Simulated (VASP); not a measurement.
# K (I4/mmm) in VASP: relaxation of cell and atoms with PBEsol

Aim: the relaxation of cell and atoms of K with PBEsol.

Everything below comes from runs of VASP 6.6.1. Logs are shortened: lines on timing, memory, paths and dates and some standing lists are left out, and cuts for length are marked.

## Step 1: The cell of the first run

The structure is tetragonal, space group I4/mmm (No. 139). The conventional cell has a = 5.304 Å, b = 5.304 Å, c = 4.991 Å, α = 90.00°, β = 90.00°, γ = 90.00°.

## Step 2: Relaxation of cell and atoms, PBEsol

INCAR reads:

```
PREC = Accurate
ENCUT = 600
EDIFF = 1E-6
ISMEAR = 0
SIGMA = 0.1
LREAL = False
LASPH = True
NELM = 60
ALGO = Fast
ISIF = 3
LWAVE = False
LCHARG = False
GGA = PS
IBRION = 2
NSW = 80
EDIFFG = -0.01
```

KPOINTS reads:

```
Automatic mesh
0
Gamma
  12 12 12
```

POSCAR reads:

```
K
1.0
   -2.6519418901      2.6519418901      2.4956187062
    2.6519418901     -2.6519418901      2.4956187062
    2.6519418901      2.6519418901     -2.4956187062
K
1
Direct
    0.0000000000      0.0000000000      0.0000000000
```

Potentials or basis: VASP PAW PBE potentials, release 64 (K_sv).

On the command line:

```bash
> cat potpaw_PBE.64/K_sv/POTCAR > POTCAR
> mpirun -np 1 vasp_std > vasp.out
```

OUTCAR:

```text
PREC = Accurate
   ENCUT = 600
   EDIFF = 1E-6
   ISMEAR = 0
   LREAL = False
   LASPH = True
   NELM = 60
   ISIF = 3
   GGA = PS
   IBRION = 2
   NSW = 80
   EDIFFG = -0.01

 ion  position               nearest neighbor table
   1  0.000  0.000  0.000-

  LATTYP: Found a body centered tetragonal cell.
 ALAT       =     5.3038837802
 C/A-ratio  =     0.9410533147

  Lattice vectors:

 A1 = (  -2.6519418901,   2.6519418901,   2.4956187062)
 A2 = (   2.6519418901,  -2.6519418901,   2.4956187062)
 A3 = (   2.6519418901,   2.6519418901,  -2.4956187062)

Analysis of symmetry for initial positions (statically):
=====================================================================
 Subroutine PRICEL returns:
 Original cell was already a primitive cell.

 Routine SETGRP: Setting up the symmetry group for a
 body centered tetragonal supercell.

 Subroutine GETGRP returns: Found 16 space group operations
 (whereof 16 operations were pure point group operations)
 out of a pool of 16 trial point group operations.

The static configuration has the point symmetry D_4h.

Analysis of symmetry for dynamics (positions and initial velocities):
=====================================================================
 Subroutine PRICEL returns:
 Original cell was already a primitive cell.

 Routine SETGRP: Setting up the symmetry group for a
 body centered tetragonal supercell.

 Subroutine GETGRP returns: Found 16 space group operations
 (whereof 16 operations were pure point group operations)
 out of a pool of 16 trial point group operations.

The dynamic configuration has the point symmetry D_4h.

 Subroutine INISYM returns: Found 16 space group operations
 (whereof 16 operations are pure point group operations),
 and found     1 'primitive' translations

----------------------------------------------------------------------------------------

                                     Primitive cell

  volume of cell :      70.2047

  direct lattice vectors                    reciprocal lattice vectors
    -2.651941890  2.651941890  2.495618706     0.000000000  0.188541085  0.200351119
     2.651941890 -2.651941890  2.495618706     0.188541085  0.000000000  0.200351119
     2.651941890  2.651941890 -2.495618706     0.188541085  0.188541085  0.000000000

  length of vectors
     4.504853416  4.504853416  4.504853416     0.275115087  0.275115087  0.266637359

  position of ions in fractional coordinates (direct lattice)
     0.000000000  0.000000000  0.000000000

  ion indices of the primitive-cell ions
   primitive index   ion index
                 1           1

----------------------------------------------------------------------------------------

 KPOINTS: Automatic mesh

Automatic generation of k-mesh.
 Grid dimensions read from file:
 generate k-points for:   12   12   12

 Generating k-lattice:

  Cartesian coordinates                     Fractional coordinates (reciprocal lattice)
     0.000000000  0.015711757  0.016695927     0.083333333  0.000000000  0.000000000
     0.015711757  0.000000000  0.016695927     0.000000000  0.083333333  0.000000000
     0.015711757  0.015711757  0.000000000     0.000000000  0.000000000  0.083333333

  Length of vectors
     0.022926257  0.022926257  0.022219780

  Shift w.r.t. Gamma in fractional coordinates (k-lattice)
     0.000000000  0.000000000  0.000000000

 Subroutine IBZKPT returns following result:
 ===========================================

 Found    163 irreducible k-points:

 Following reciprocal coordinates:
            Coordinates               Weight
  0.000000  0.000000  0.000000      1.000000
  0.083333  0.000000  0.000000      8.000000
  0.166667  0.000000  0.000000      8.000000
  0.250000  0.000000 -0.000000      8.000000
  0.333333  0.000000  0.000000      8.000000
  0.416667 -0.000000  0.000000      8.000000
[... 16 lines left out ...]
  0.500000  0.166667  0.000000     16.000000
 -0.416667  0.166667 -0.000000     16.000000
 [... further k-points ...]
   k-points           NKPTS =    163   k-points in BZ     NKDIM =    163   number of bands    NBANDS=      8
   number of dos      NEDOS =    301   number of ions     NIONS =      1
   total plane-waves  NPLWV =  46656
   dimension x,y,z NGX =    36 NGY =   36 NGZ =   36
   dimension x,y,z NGXF=    72 NGYF=   72 NGZF=   72
   ions per type =               1
   NGX,Y,Z   is equivalent  to a cutoff of  13.29, 13.29, 13.29 a.u.
   NGXF,Y,Z  is equivalent  to a cutoff of  26.57, 26.57, 26.57 a.u.
 SYSTEM =  unknown system
   PREC   = accura    normal or accurate (medium, high low for compatibility)
   ISTART =      0    job   : 0-new  1-cont  2-samecut
   ICHARG =      2    charge: 1-file 2-atom 10-const
   ISPIN  =      1    spin polarized calculation?
   LNONCOLLINEAR =      F non collinear calculations
   LSORBIT =      F    spin-orbit coupling
   LASPH  =      T    aspherical Exc in radial PAW
   ENCUT  =  600.0 eV  44.10 Ry    6.64 a.u.   9.00  9.00  9.00*2*pi/ulx,y,z
   NELM   =     60;   NELMIN=  2; NELMDL= -5     # of ELM steps
   EDIFF  = 0.1E-05   stopping-criterion for ELM
   LREAL  =      F    real-space projection
   EDIFFG = -.1E-01   stopping-criterion for IOM
   NSW    =     80    number of steps for IOM
   IBRION =      2    ionic relax: 0-MD 1-quasi-New 2-CG
   NFREE  =      1    steps in history (QN), initial steepest desc. (CG)
   ISIF   =      3    stress and relaxation
   ISYM   =      2    0-nonsym 1-usesym 2-fastsym
   POTIM  = 0.5000    time-step for ionic-motion
   TEBEG  =    0.0;   TEEND  =   0.0 temperature during run
   PSTRESS=    0.0 pullay stress
   NELECT =       9.0000    total number of electrons
   NUPDOWN=      -1.0000    fix difference up-down
   EMIN   =  10.00;   EMAX   =-10.00  energy-range for DOS
   EFERMI =   0.00;   METHOD = LEGACY
   ISMEAR =     0;   SIGMA  =   0.10  broadening in eV -4-tet -1-fermi 0-gaus
   EFERMI_NEDOS =   21; number of points for ismear=-14 and -15
   IALGO  =     68    algorithm
   IMIX   =      4    mixing-type and parameters
     AMIX     =   0.40;   BMIX     =  1.00
     AMIX_MAG =   1.60;   BMIX_MAG =  1.00
  volume/ion in A,a.u.               =      70.20       473.76
  Fermi-wavevector in a.u.,A,eV,Ry     =   0.825468  1.559908  9.270975  0.681397
  Thomas-Fermi vector in A             =   1.937332
   LORBIT       =      0    0 simple, 1 ext, 2 COOP (PROOUT), +10 PAW based schemes
   GGA     = PS    functional components
   LHFCALC =     F    Hartree Fock is set to
   AEXX    =    0.0000 exact exchange contribution
   IVDW    =     0    specifies the selected vdW correction
   LEPSILON=     F    determine dielectric tensor
   LRPA    =     F    only Hartree local field effects (RPA)
 conjugate gradient relaxation of ions
 non-spin polarized calculation
 RMM-DIIS sequential band-by-band and
 Gauss-broadening in eV      SIGMA  =   0.10
  energy-cutoff  :      600.00
  volume of cell :       70.20
 maximum number of plane-waves:      2366
   NGX = 17   NGY = 17   NGZ = 17

--------------------------------------- Ionic step        1  -------------------------------------------

 number of electron       9.0000000 magnetization

 Free energy of the ion-electron system (eV)
  ---------------------------------------------------
  ext. energy  EPLUGINS =         0.00000000
  ---------------------------------------------------
  free energy    TOTEN  =        -1.13427411 eV

  energy without entropy =       -1.13021336  energy(sigma->0) =       -1.13224374

------------------------ aborting loop because EDIFF is reached ----------------------------------------

  FORCE on cell =-STRESS in cart. coord.  units (eV):
  Direction    XX          YY          ZZ          XY          YZ          ZX
  --------------------------------------------------------------------------------------
  -------------------------------------------------------------------------------------
  Total        0.0144023      0.0144023      0.0232168      0.0000000      0.0000000      0.0000000
  in kB        0.3286831      0.3286831      0.5298423      0.0000000      0.0000000      0.0000000
  external PRESSURE =       0.3957362 kB  Pullay stress =       0.0000000 kB
[... 160 lines left out ...]
  energy  without entropy=       -1.1302710061  energy(sigma->0) =       -1.13231792

--------------------------------------- Ionic step        6  -------------------------------------------

 number of electron       8.9999999 magnetization

 Free energy of the ion-electron system (eV)
  ---------------------------------------------------
  ext. energy  EPLUGINS =         0.00000000
  ---------------------------------------------------
  free energy    TOTEN  =        -1.13437530 eV

  energy without entropy =       -1.13025685  energy(sigma->0) =       -1.13231607

 E-fermi :  -0.1032     XC(G=0):  -5.7819

 val. band max:       -0.1209216014   @ k =   0.5000   0.3333   0.0000
 cond. band min:      -0.1023860415   @ k =   0.3333   0.0833   0.0833
 fundamental gap:      0.0185355599
 Fermi energy:        -0.1032045384

 k-point     1 :       0.0000    0.0000    0.0000
  band No.  band energies     occupation
      1     -32.0642      2.00000
      2     -15.5721      2.00000
      3     -15.5716      2.00000
      4     -15.5716      2.00000
      5      -2.3010      2.00000
      6       4.0390      0.00000
      7       4.3490      0.00000
      8       4.3490      0.00000
[... 243 lines left out ...]
 k-point    24 :      -0.4167    0.1667   -0.0000
  band No.  band energies     occupation
      1     -32.0600      2.00000
      2     -15.6299      2.00000
      3     -15.5951      2.00000
      4     -15.5774      2.00000
      5      -0.7392      2.00000
      6       2.2040      0.00000
      7       2.7852      0.00000
      8       4.8771      0.00000

 [... further k-points ...]
[... 5 lines left out ...]
  --------------------------------------------------------------------------------------
  -------------------------------------------------------------------------------------
  Total       -0.0099897     -0.0099897     -0.0021802      0.0000000     -0.0000000      0.0000000
  in kB       -0.2251585     -0.2251585     -0.0491401      0.0000000     -0.0000000      0.0000000
  external PRESSURE =      -0.1664857 kB  Pullay stress =       0.0000000 kB
[... 16 lines left out ...]
  FREE ENERGIE OF THE ION-ELECTRON SYSTEM (eV)
  ---------------------------------------------------
  free  energy   TOTEN  =        -1.1343753008 eV

  energy  without entropy=       -1.1302568468  energy(sigma->0) =       -1.13231607

 reached required accuracy - stopping structural energy minimisation
```

Wall time 2.5 min (1 thread of Intel Xeon 6975P-C (Granite Rapids), shared host); peak memory 0.29 GiB.

Results:

```yaml
Free_energy: -1.1344 eV
Relaxed_volume: 71.08 Å³/atom
Relaxed_cell: a = 4.523 Å, b = 4.523 Å, c = 4.523 Å, α = 107.93°, β = 107.93°, γ = 112.61°
Space_group_after_relaxing_to_0.05_Å: I4/mmm (No. 139)
Energy_gained_by_relaxing: 0.1 meV/atom
Ionic_steps: 6
Pressure_after_relaxing: 0.0 GPa
```

Step by step:
| step | energy change (eV) | largest force (eV/Å) | pressure (GPa) | volume (Å³) |
| --- | --- | --- | --- | --- |
| 1 | 0.0000 | 0.0000 | 0.04 | 70.20 |
| 2 | 0.0000 | 0.0000 | 0.02 | 70.38 |
| 3 | -0.0001 | 0.0000 | 0.04 | 70.43 |
| 4 | -0.0001 | 0.0000 | 0.02 | 70.52 |
| 5 | -0.0001 | 0.0000 | 0.01 | 70.71 |
| 6 | -0.0001 | 0.0000 | -0.02 | 71.08 |

Final structure:
```
K
1.0
    -2.66111    2.66111    2.50952
     2.66111   -2.66111    2.50952
     2.66111    2.66111   -2.50952
K
1
Direct
  0.00000 0.00000 0.00000
```

Levels at points of the mesh, in eV from the Fermi level:
```tsv
k point	band 2	band 3	band 4	band 5	band 6	band 7	band 8
(0.00, 0.00, 0.00)	-15.47	-15.47	-15.47	-2.20	4.14	4.45	4.45
(0.50, 0.00, 0.00)	-15.55	-15.50	-15.47	0.50	0.77	3.08	5.00
(0.50, 0.50, 0.00)	-15.55	-15.49	-15.47	0.37	0.61	3.42	4.81
(0.50, 0.50, 0.50)	-15.53	-15.53	-15.52	1.57	1.76	3.35	3.35
```

Caveat: the PAW data sets were made with another functional, which shifts forces and pressure a little.
